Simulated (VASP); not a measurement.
Wanted: the native input for a VASP 6.6.1 run.

| Item | Value |
| --- | --- |
| Task | single point |
| Functional | PBE |
| Potentials or basis | VASP PAW PBE potentials, release 64 (Ba_sv, Zr_sv, O_h) |
| Cutoff | 1340 eV |
| k mesh | 6 × 6 × 6 |
| Occupations | gaussian, width 0.02 eV |
| Spin | no spin polarisation |
| Dipole correction | no |
| Further INCAR settings | ALGO = Normal; EDIFF = 1e-06; NBANDS = 28 |

The structure of BaZrO3 lies in POSCAR:

```
BaZrO3
1.0
    4.2268118232      0.0000000000      0.0000000000
    0.0000000000      4.2268118232      0.0000000000
    0.0000000000      0.0000000000      4.2268118232
Ba Zr O
1 1 3
Direct
    0.0000000000      0.0000000000      0.0000000000
    0.5000000000      0.5000000000      0.5000000000
    0.5000000000      0.0000000000      0.5000000000
    0.5000000000      0.5000000000      0.0000000000
    0.0000000000      0.5000000000      0.5000000000
```

One way to write it, as run:

INCAR

```
PREC = Accurate
ENCUT = 1340
EDIFF = 1E-6
ISMEAR = 0
SIGMA = 0.02
LREAL = F
LASPH = T
NELM = 120
ALGO = Normal
ISIF = 2
LWAVE = F
LCHARG = F
GGA = PE
NBANDS = 28
GGA_COMPAT = F
```

KPOINTS

```
regular mesh
0
Gamma
  6 6 6
```

Potentials or basis: VASP PAW PBE potentials, release 64 (Ba_sv, Zr_sv, O_h).

Command:

```sh
$ cat potpaw_PBE.64/Ba_sv/POTCAR potpaw_PBE.64/Zr_sv/POTCAR potpaw_PBE.64/O_h/POTCAR > POTCAR
$ mpirun -np 1 vasp_std > vasp.out
```

Results of the run:

The pressure is 0.9 GPa and the band gap on the k mesh is 3.14 eV (least direct gap 3.39 eV).

Caveat: spin-orbit coupling is left out, which moves the levels of the heavy elements.

It took 6.1 min on 1 thread of AMD EPYC 7R43 64-Core Processor (Zen 3), on a shared host, peak memory 0.42 GiB.
